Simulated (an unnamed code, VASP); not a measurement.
## Tl2Te2O in VASP and in the unnamed code

```
Tl Te O
1.0
     3.66755    0.00000    0.00000
    -1.83378    3.17619    0.00000
     0.00000    0.00000   10.85530
Tl Te O
2 2 1
Direct
  0.66667 0.33333 0.13509
  0.33333 0.66667 0.86491
  0.33333 0.66667 0.40158
  0.66667 0.33333 0.59842
  0.00000 0.00000 0.00000
```

Alike in both runs: functional PBE; dispersion D3(BJ); k mesh 12 × 12 × 4; occupations gaussian, width 0.1 eV; no spin polarisation.

The unnamed code relaxed the structure, and its values are those at the end. VASP's run is a single point on that final structure, the one shown.

|  | VASP | unnamed code |
| --- | --- | --- |
| version | VASP 6.6.1 | unnamed code |
| potentials or method | VASP PAW PBE potentials, release 64 (Tl_d, Te, O) | scalar-relativistic, plane waves, PAW |
| plane-wave cutoff (eV) | 520 | 420 |
| valence electrons in the cell | 44 | 64 |

```tsv
	VASP	unnamed code	unnamed code less VASP
gap on the k mesh at the Fermi level (eV)	none	none	-
pressure (GPa)	0.0	0.0	+0.04
rms of the force components (eV/Å)	0.003	0.000	-0.0028
```

A gap of «none» marks a metal or a gap that the smearing closes. VASP's potentials hold 44 valence electrons a cell and the unnamed code's 64, so a difference there can come from the potentials and not from the codes.

Spin-orbit coupling is off throughout.

Run times:

|  | VASP | unnamed code |
| --- | --- | --- |
| wall time | not given | 8.1 min |
| run on | 1 core | 1 thread |
| processor | virtual AMD Turin | Intel Xeon at 2.5 GHz (Skylake/Cascade Lake) |
| launch command | `mpirun -np 1 vasp_std > vasp.out` | `dft run input.yaml --threads 1 --pin off --max-ram 2560MiB --backend cpu --events-out ev --progress --plain --runs-dir out` |

Each run was timed once on a shared host, so it is rough. The unnamed code's time covers its whole relaxation, of 11 steps. The unnamed code was a development build.
